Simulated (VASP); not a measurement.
A run of VASP 6.6.1:

INCAR

```
ALGO     = Normal         # electronic algorithm
EDIFF    = 1E-6           # SCF threshold, eV
ENCUT    = 500            # plane-wave cutoff, eV
GGA      = PE             # functional
GGA_COMPAT= False        
ISIF     = 2              # what is computed and relaxed
ISMEAR   = -1             # smearing method
LASPH    = True           # aspherical terms in the spheres
LCHARG   = False          # write CHGCAR
LREAL    = False          # projectors in reciprocal space
LWAVE    = False          # write WAVECAR
NBANDS   = 13             # bands
NELM     = 120            # most SCF steps
PREC     = Accurate       # precision mode
SIGMA    = 0.05           # smearing width, eV
```

The input KPOINTS:

```
k-points
0
Gamma
  8 8 8
```

POSCAR

```
W
1.0
    0.0000000000      2.0182384195      2.0182384195
    2.0182384195      0.0000000000      2.0182384195
    2.0182384195      2.0182384195      0.0000000000
W
1
Direct
    0.0000000000      0.0000000000      0.0000000000
```

Potentials or basis: VASP PAW PBE potentials, release 64 (W_sv).

Command:

```sh
$ cat potpaw_PBE.64/W_sv/POTCAR > POTCAR
$ mpirun -np 1 vasp_std > vasp.out
```

Hardware: 1 thread of Intel Xeon 8481C (shared host).

Task: Estimate the wall time of this run.

Result: Run time: 7.2 s on 1 thread of Intel Xeon 8481C (shared host), peak memory 0.14 GiB. Counts: scf iterations 11, k points 29.
